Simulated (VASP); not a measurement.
SiB2: relaxation of cell and atoms with PBE

SiB2:

```
Si B
1.0
     3.91532    0.00000    0.00000
     0.00000    3.91532    0.00000
     0.00000    0.00000    3.91532
Si B
2 4
Direct
  0.00000 0.00000 0.00000
  0.50000 0.50000 0.50000
  0.25000 0.25000 0.25000
  0.75000 0.75000 0.25000
  0.75000 0.25000 0.75000
  0.25000 0.75000 0.75000
```

The cell was generated, and may not be a known phase.

- Program: VASP 6.6.1
- Task: relaxation of cell and atoms
- Functional: PBE
- Potentials or basis: VASP PAW PBE potentials, release 64 (Si, B)
- Cutoff: 500 eV
- k mesh: 4 × 4 × 4
- Occupations: gaussian, width 0.2 eV
- Spin: no spin polarisation
- Dipole correction: no
- Further INCAR settings: ALGO = Normal; EDIFF = 1e-07; IBRION = 2; EDIFFG = -0.08; NSW = 36; ISIF = 3

```
Relaxed volume                        : 15.11 Å³/atom
Relaxed cell                          : a = 4.492 Å, b = 4.492 Å, c = 4.492 Å, α = 90.00°, β = 90.00°, γ = 90.00°
Space group after relaxing (to 0.1 Å) : Pn-3m (No. 224)
Energy gained by relaxing             : 1021.1 meV/atom
Ionic steps                           : 3
Pressure after relaxing               : -0.4 GPa
Band gap on the k mesh                : zero (bands 10 and 11 overlap by 1.06 eV)
```

Step by step:
```tsv
step	energy change (eV)	largest force (eV/Å)	pressure (GPa)	volume (Å³)
1	0.0000	0.0000	88.70	60.02
2	-3.9235	0.0000	-17.19	122.12
3	-6.1267	0.0000	-0.42	90.66
```

Final structure:
```
Si B
1.0
     4.49240    0.00000    0.00000
     0.00000    4.49240    0.00000
     0.00000    0.00000    4.49240
Si B
2 4
Direct
  0.00000 0.00000 0.00000
  0.50000 0.50000 0.50000
  0.25000 0.25000 0.25000
  0.75000 0.75000 0.25000
  0.75000 0.25000 0.75000
  0.25000 0.75000 0.75000
```

Levels at points of the mesh, in eV from the Fermi level:
| k point | band 7 | band 8 | band 9 | band 10 | band 11 | band 12 | band 13 | band 14 |
| --- | --- | --- | --- | --- | --- | --- | --- | --- |
| (0.00, 0.00, 0.00) | -2.51 | -2.51 | -2.20 | -2.20 | 2.29 | 2.29 | 2.29 | 3.40 |
| (0.50, 0.00, 0.00) | -2.94 | -2.94 | -0.64 | -0.64 | 1.13 | 1.13 | 1.72 | 1.72 |
| (0.50, 0.50, 0.00) | -2.60 | -2.60 | -0.57 | -0.57 | -0.56 | -0.56 | 2.44 | 2.44 |
| (0.50, 0.50, 0.50) | -4.67 | -4.67 | 0.50 | 0.50 | 0.50 | 3.01 | 3.01 | 4.02 |

Run time: 27 s on 1 thread of Intel Xeon 8481C, on a shared host, peak memory 0.16 GiB.

Caveat: the k points lie up to 0.35 Å⁻¹ apart in the final cell, too coarse for converged energies and pressures of a metal; the volume moved by over 15 % at a fixed basis, so the end points are rough.
